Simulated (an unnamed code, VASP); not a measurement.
# One calculation of CaPdC6N6, two programs

Contents of INCAR:

```
PREC = Accurate
ENCUT = 520
EDIFF = 1E-7
ISMEAR = 0
SIGMA = 0.1
LREAL = F
LASPH = T
NELM = 100
ALGO = Normal
ISIF = 2
LWAVE = F
LCHARG = F
GGA = PE
NBANDS = 50
```

KPOINTS

```
Automatic mesh
0
Gamma
  4 4 4
```

The input POSCAR:

```
CaPdC6N6
1.0
    0.0000000000      5.3060000000      5.3060000000
    5.3060000000      0.0000000000      5.3060000000
    5.3060000000      5.3060000000      0.0000000000
Ca Pd C N
1 1 6 6
Direct
    0.0000000000      0.0000000000      0.0000000000
    0.5000000000      0.5000000000      0.5000000000
    0.8015454200      0.1984545800      0.1984545800
    0.1984545800      0.8015454200      0.1984545800
    0.1984545800      0.1984545800      0.8015454200
    0.1984545800      0.8015454200      0.8015454200
    0.8015454200      0.1984545800      0.8015454200
    0.8015454200      0.8015454200      0.1984545800
    0.6912928800      0.3087071200      0.3087071200
    0.3087071200      0.6912928800      0.3087071200
    0.3087071200      0.3087071200      0.6912928800
    0.3087071200      0.6912928800      0.6912928800
    0.6912928800      0.3087071200      0.6912928800
    0.6912928800      0.6912928800      0.3087071200
```

Input for the unnamed code:

```yaml
crystal:
  lattice:
    - [0.0, 5.306, 5.306]
    - [5.306, 0.0, 5.306]
    - [5.306, 5.306, 0.0]
  atoms:
    - { symbol: Ca, position: [0.0, 0.0, 0.0] }
    - { symbol: Pd, position: [0.5, 0.5, 0.5] }
    - { symbol: C, position: [0.80154542, 0.19845458, 0.19845458] }
    - { symbol: C, position: [0.19845458, 0.80154542, 0.19845458] }
    - { symbol: C, position: [0.19845458, 0.19845458, 0.80154542] }
    - { symbol: C, position: [0.19845458, 0.80154542, 0.80154542] }
    - { symbol: C, position: [0.80154542, 0.19845458, 0.80154542] }
    - { symbol: C, position: [0.80154542, 0.80154542, 0.19845458] }
    - { symbol: "N", position: [0.69129288, 0.30870712, 0.30870712] }
    - { symbol: "N", position: [0.30870712, 0.69129288, 0.30870712] }
    - { symbol: "N", position: [0.30870712, 0.30870712, 0.69129288] }
    - { symbol: "N", position: [0.30870712, 0.69129288, 0.69129288] }
    - { symbol: "N", position: [0.69129288, 0.30870712, 0.69129288] }
    - { symbol: "N", position: [0.69129288, 0.69129288, 0.30870712] }
basis:
  ecutwfc: 420
kpoints:
  mp_grid: { grid: [4, 4, 4] }
hamiltonian:
  xc: pbe
scf:
  occupations: { method: gaussian, width: 0.1 }
  lower_state_search: "off"
output:
  forces: true
  stress: true
  eigenvalues: true
```

Alike in both runs: task single point; functional PBE; k mesh 4 × 4 × 4; occupations gaussian, width 0.1 eV; no spin polarisation.

|  | VASP | unnamed code |
| --- | --- | --- |
| version | VASP 6.6.1 | unnamed code |
| potentials or method | VASP PAW PBE potentials, release 64 (Ca_sv, Pd, C, N) | scalar-relativistic, plane waves, PAW |
| plane-wave cutoff (eV) | 520 | 420 |
| valence electrons in the cell | 74 | 82 |

```tsv
	VASP	unnamed code	unnamed code less VASP
gap on the k mesh at the Fermi level (eV)	1.88	1.92	+0.035
least direct gap on the mesh (eV)	1.88	1.92	+0.035
pressure (GPa)	9.9	9.5	-0.40
rms of the force components (eV/Å)	1.590	1.678	+0.0885
```

Atom by atom the forces differ by 0.196 eV/Å (rms over components). With one functional, cell and mesh, what is left measures potentials, basis and numerics. VASP's potentials hold 74 valence electrons a cell and the unnamed code's 82, so a difference there can come from the potentials and not from the codes.

Noted on VASP's run: the standard files for N, O and F lose accuracy on very short bonds.

How long it took:

|  | unnamed code | VASP |
| --- | --- | --- |
| wall time | 17 s | not given |
| run on | 1 thread | 1 core |
| processor | Arm Neoverse N1 | AMD EPYC 7R43 (Zen 3) |
| launch command | `dft run input.yaml --threads 1 --pin off --max-ram 2560MiB --backend cpu --events-out ev --progress --plain --runs-dir out` | `mpirun -np 1 vasp_std > vasp.out` |

Each run was timed once on a host shared with other jobs, which can slow it. A run may also have computed things that aren't shown. The unnamed code was a development build.
